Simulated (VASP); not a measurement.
Here is a VASP 6.6.1 calculation.

Contents of INCAR:

```
ALGO = Fast
EDIFF = 1E-6
ENCUT = 520
GGA = PS
ISIF = 2
ISMEAR = -1
ISPIN = 2
LASPH = T
LCHARG = F
LMAXMIX = 4
LORBIT = 11
LREAL = F
LWAVE = F
MAGMOM = 1 1 1 0
NBANDS = 28
NELM = 150
PREC = Accurate
SIGMA = 0.05
```

File KPOINTS:

```
k-points
0
Gamma
  8 8 8
```

POSCAR

```
AlNi3
1.0
    3.5230547267      0.0000000000      0.0000000000
    0.0000000000      3.5230547267      0.0000000000
    0.0000000000      0.0000000000      3.5935158212
Ni Al
3 1
Direct
    0.5000000000      0.5000000000      0.0000000000
    0.5000000000      0.0000000000      0.5000000000
    0.0000000000      0.5000000000      0.5000000000
    0.0000000000      0.0000000000      0.0000000000
```

Potentials or basis: VASP PAW PBE potentials, release 64 (Ni, Al).

Command:

```bash
$ cat potpaw_PBE.64/Ni/POTCAR potpaw_PBE.64/Al/POTCAR > POTCAR
$ mpirun -np 1 vasp_std > vasp.out
```

**Question.** What does it give for the pressure?

**Answer.** -4.2 GPa.

**Question.** Predict the net moment.

**Answer.** 0.64 μB per cell.

Stress tensor (GPa, compression positive):
```
-3.56  0.00  0.00
 0.00 -3.56  0.00
 0.00  0.00 -5.38
```

Caveat: the cell stands under tension; the PAW data sets were made with another functional, which shifts forces and pressure a little.

The PBEsol single point behind this (4 atoms in its input) took 84 s of wall time on one MPI rank of Intel Xeon 6975P-C (Granite Rapids). The host was shared, so the time is rough.
